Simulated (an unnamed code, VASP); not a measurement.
MnSb: VASP beside the unnamed code

INCAR

```
SYSTEM = MnSb
PREC = Accurate
ENCUT = 520
EDIFF = 1E-6
ISMEAR = 0
SIGMA = 0.1
LREAL = .FALSE.
LASPH = .TRUE.
NELM = 80
ALGO = Normal
ISIF = 2
LWAVE = .FALSE.
LCHARG = .FALSE.
GGA = PE
NBANDS = 16
```

Contents of KPOINTS:

```
Automatic mesh
0
G
  12 12 12
  0 0 0
```

Contents of POSCAR:

```
MnSb
1.0
    3.3636440039      0.0000000000      0.0000000000
    0.0000000000      3.3636440039      0.0000000000
    0.0000000000      0.0000000000      3.3636440039
Mn Sb
1 1
Direct
    0.0000000000      0.0000000000      0.0000000000
    0.5000000000      0.5000000000      0.5000000000
```

Input for the unnamed code:

```yaml
crystal:
  lattice:
    - [3.3636440039, 0.0, 0.0]
    - [0.0, 3.3636440039, 0.0]
    - [0.0, 0.0, 3.3636440039]
  atoms:
    - { symbol: Mn, position: [0.0, 0.0, 0.0] }
    - { symbol: Sb, position: [0.5, 0.5, 0.5] }
basis:
  ecutwfc: 420
kpoints:
  mp_grid: { grid: [12, 12, 12] }
hamiltonian:
  xc: pbe
scf:
  occupations: { method: gaussian, width: 0.1 }
  lower_state_search: "off"
output:
  forces: true
  stress: true
  eigenvalues: true
```

Alike in both runs: task single point; functional PBE; k mesh 12 × 12 × 12; occupations gaussian, width 0.1 eV; no spin polarisation.

```csv
,VASP,unnamed code
version,VASP 6.6.1,unnamed code
potentials or method,"VASP PAW PBE potentials, release 64 (Mn_pv, Sb)","scalar-relativistic, plane waves, PAW"
plane-wave cutoff (eV),520,420
valence electrons in the cell,18,30
```

```tsv
	VASP	unnamed code	unnamed code less VASP
gap on the k mesh at the Fermi level (eV)	none	none	-
pressure (GPa)	-16.8	-16.8	+0.04
```

A gap of «none» marks a metal or a gap that the smearing closes. VASP's potentials hold 18 valence electrons a cell and the unnamed code's 30, so a difference there can come from the potentials and not from the codes.

Spin-orbit coupling is off throughout.

Run times:

|  | VASP | unnamed code |
| --- | --- | --- |
| wall time | not given | 2.5 s |
| run on | 1 core | 1 thread |
| processor | Intel Xeon Platinum 8259CL (Skylake/Cascade Lake) | Arm Neoverse V2 |
| launch command | `mpirun -np 1 vasp_std > vasp.out` | `dft run input.yaml --threads 1 --pin off --max-ram 2560MiB --backend cpu --events-out ev --progress --plain --runs-dir out` |

Each time is that of a single run on a shared host, so it is rough. A run may also have computed things that aren't shown. The unnamed code was a development build. These times show the scale of the cost.
